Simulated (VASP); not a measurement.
A run of VASP 6.6.1 is set up as follows.

INCAR

```
  PREC = Accurate
  ENCUT = 500
  EDIFF = 1E-7
  ISMEAR = 0
  SIGMA = 0.15
  LREAL = F
  LASPH = T
  NELM = 300
  ALGO = All
  ISIF = 3
  LWAVE = F
  LCHARG = F
  GGA = PE
  IBRION = 2
  NSW = 36
  EDIFFG = -0.08
  GGA_COMPAT = F
  NELMIN = 4
  ISEARCH = 1
  KPAR = 2
```

Contents of KPOINTS:

```
regular mesh
0
Gamma
  2 2 2
```

File POSCAR:

```
AgSn2SeI3
1.0
    3.9455676900      2.2779745700      4.6957351500
   -3.9455676900      2.2779745700      4.6957351500
    0.0000000000     -4.5559491400      4.6957351500
Ag Sn Se I
1 2 1 3
Direct
    0.9249315400      0.9249315400      0.9249315400
    0.1623834500      0.1623834500      0.1623834500
    0.4212522000      0.4212522000      0.4212522000
    0.5961152400      0.5961152400      0.5961152400
    0.8796996300      0.3211827800      0.8796996300
    0.8796996300      0.8796996300      0.3211827800
    0.3211827800      0.8796996300      0.8796996300
```

Potentials or basis: VASP PAW PBE potentials, release 64 (Ag, Sn_d, Se, I).

Run with:

```console
$ cat potpaw_PBE.64/Ag/POTCAR potpaw_PBE.64/Sn_d/POTCAR potpaw_PBE.64/Se/POTCAR potpaw_PBE.64/I/POTCAR > POTCAR
$ mpirun -np 4 vasp_std > vasp.out
```

Predict the relaxed cell.

a = 7.688 Å, b = 7.688 Å, c = 7.688 Å, α = 67.99°, β = 67.99°, γ = 67.99°.

Estimate the band gap on the k mesh.

1.98 eV (least direct gap 2.05 eV).

Final structure:
```
Ag Sn Se I
1.0
     4.29856    2.48178    5.87126
    -4.29856    2.48178    5.87126
     0.00000   -4.96355    5.87126
Ag Sn Se I
1 2 1 3
Direct
  0.96878 0.96878 0.96878
  0.13990 0.13990 0.13990
  0.40264 0.40264 0.40264
  0.53810 0.53810 0.53810
  0.87898 0.37787 0.87898
  0.87898 0.87898 0.37787
  0.37787 0.87898 0.87898
```

Caveat: the k points lie up to 0.46 Å⁻¹ apart in the final cell; spin-orbit coupling is left out, which moves the levels of the heavy elements. A k mesh can miss the band edges.

The PBE cell relaxation behind this (7 atoms in its input) took 13 min of wall time on 4 MPI ranks of AMD EPYC 7R43 (Zen 3). The host was shared, so the time is rough.
